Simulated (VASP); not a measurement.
A run of VASP 6.6.1:

Contents of INCAR:

```
  ALGO = Normal
  EDIFF = 1E-6
  ENCUT = 520
  GGA = PE
  ISIF = 2
  ISMEAR = -1
  ISPIN = 2
  KPAR = 4
  LASPH = True
  LCHARG = True
  LMAXMIX = 4
  LORBIT = 11
  LREAL = False
  LVHAR = True
  LWAVE = False
  MAGMOM = 0 0 0 0 1.5 1.5 1.5 1.5
  NBANDS = 42
  NELM = 150
  PREC = Accurate
  SIGMA = 0.05
```

The input KPOINTS:

```
k-points
0
Gamma
  9 14 9
```

File POSCAR:

```
SiNi
1.0
    5.1031846727      0.0000000000      0.0000000000
    0.0000000000      3.2929850101      0.0000000000
    0.0000000000      0.0000000000      5.5291488222
Si Ni
4 4
Direct
    0.3229445712      0.7500000000      0.0834600269
    0.1770554288      0.2500000000      0.5834600269
    0.8229445712      0.7500000000      0.4165399731
    0.6770554288      0.2500000000      0.9165399731
    0.0097949239      0.2500000000      0.1861026914
    0.4902050761      0.7500000000      0.6861026914
    0.5097949239      0.2500000000      0.3138973086
    0.9902050761      0.7500000000      0.8138973086
```

Potentials or basis: VASP PAW PBE potentials, release 64 (Si, Ni).

Launch:

```sh
$ cat potpaw_PBE.64/Si/POTCAR potpaw_PBE.64/Ni/POTCAR > POTCAR
$ mpirun -np 4 vasp_std > vasp.out
```

Hardware: 4 MPI ranks on Intel(R) Xeon(R) Platinum 8259CL CPU @ 2.50GHz (Skylake/Cascade Lake), on a shared host.

Task: Estimate the wall time of this run.

Result: Wall time 5.1 min on 4 MPI ranks on Intel(R) Xeon(R) Platinum 8259CL CPU @ 2.50GHz (Skylake/Cascade Lake), with other jobs on the host, peak memory 0.98 GiB a rank. Counts: scf iterations 16, k points 200.
